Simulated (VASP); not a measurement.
Write the native input for VASP 6.6.1 that does the following.

* Task: single point
* Functional: PBEsol
* Potentials or basis: VASP PAW PBE potentials, release 64 (C, O)
* Cutoff: 600 eV
* k mesh: 5 × 5 × 10
* Occupations: gaussian, width 0.02 eV
* Spin: no spin polarisation
* Dipole correction: no
* Further INCAR settings: ALGO = Normal; EDIFF = 1e-06; NBANDS = 25

The structure of CO2 lies in POSCAR:

```
CO2
1.0
    5.0625433456      0.0000000000      0.0000000000
    0.0000000000      5.0625433456      0.0000000000
    0.0000000000      0.0000000000      2.1363122592
C O
2 4
Direct
    0.0000000000      0.0000000000      0.0000000000
    0.5000000000      0.5000000000      0.5000000000
    0.3611426083      0.3611426083      0.0000000000
    0.1388573917      0.8611426083      0.5000000000
    0.6388573917      0.6388573917      0.0000000000
    0.8611426083      0.1388573917      0.5000000000
```

The input as run:

INCAR

```
SYSTEM = CO2
PREC = Accurate ; ENCUT = 600
EDIFF = 1E-6 ; ISMEAR = 0
SIGMA = 0.02 ; LREAL = .FALSE.
LASPH = .TRUE. ; NELM = 120
ALGO = Normal ; ISIF = 2
LWAVE = .FALSE. ; LCHARG = .TRUE.
GGA = PS ; LELF = .TRUE.
LVHAR = .TRUE. ; NBANDS = 25
GGA_COMPAT = .FALSE.
```

KPOINTS

```
regular mesh
0
G
  5 5 10
  0 0 0
```

Potentials or basis: VASP PAW PBE potentials, release 64 (C, O).

Command:

```sh
$ cat potpaw_PBE.64/C/POTCAR potpaw_PBE.64/O/POTCAR > POTCAR
$ mpirun -np 1 vasp_std > vasp.out
```

It gave:

```
Pressure               : 0.9 GPa
Largest force          : 0.166 eV/Å
Band gap on the k mesh : 0.68 eV (least direct gap 1.14 eV)
```

Caveat: semilocal functionals underestimate gaps, and a narrow one can read as zero; the PAW data sets were made with another functional, which shifts forces and pressure a little.

Wall time 27 s on 1 thread of Intel Xeon 8481C, on a shared host, peak memory 0.19 GiB.
